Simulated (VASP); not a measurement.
Write the native input for VASP 6.6.1 that does the following.

- Task: single point
- Functional: PBEsol
- Potentials or basis: VASP PAW PBE potentials, release 64 (Cd, Te)
- Cutoff: 500 eV
- k mesh: 8 × 8 × 8
- Occupations: gaussian, width 0.05 eV
- Spin: no spin polarisation
- Dipole correction: no
- Further INCAR settings: ALGO = Normal; EDIFF = 1e-06; NBANDS = 16

The structure of CdTe lies in POSCAR:

```
CdTe
1.0
    0.0000000000      3.2178757591      3.2178757591
    3.2178757591      0.0000000000      3.2178757591
    3.2178757591      3.2178757591      0.0000000000
Cd Te
1 1
Direct
   -0.0054240503      0.0054240503     -0.0054240503
    0.7547785203      0.7452214797      0.7547785203
```

This cell differs from its parent crystal: atoms displaced along a vibrational mode, the cell strained.

The input as run:

INCAR

```
SYSTEM = CdTe
PREC = Accurate
ENCUT = 500
EDIFF = 1E-6
ISMEAR = 0
SIGMA = 0.05
LREAL = .False.
LASPH = .True.
NELM = 120
ALGO = Normal
ISIF = 2
LWAVE = .False.
LCHARG = .False.
GGA = PS
NBANDS = 16
GGA_COMPAT = .False.
```

KPOINTS

```
Automatic mesh
0
Gamma
  8 8 8
  0 0 0
```

Potentials or basis: VASP PAW PBE potentials, release 64 (Cd, Te).

The run is started by

```bash
$ cat potpaw_PBE.64/Cd/POTCAR potpaw_PBE.64/Te/POTCAR > POTCAR
$ mpirun -np 1 vasp_std > vasp.out
```

It gave:

```json
{
 "Pressure": "1.3 GPa",
 "Largest force": "0.320 eV/Å",
 "Band gap on the k mesh": "0.68 eV"
}
```

Caveat: the cell differs from its parent crystal (atoms displaced along a vibrational mode, the cell strained); the PAW data sets were made with another functional, which shifts forces and pressure a little; spin-orbit coupling is left out, which moves the levels of the heavy elements.

It took 37 s on 1 thread of Intel(R) Xeon(R) 6975P-C (Granite Rapids), on a shared host, peak memory 0.27 GiB.
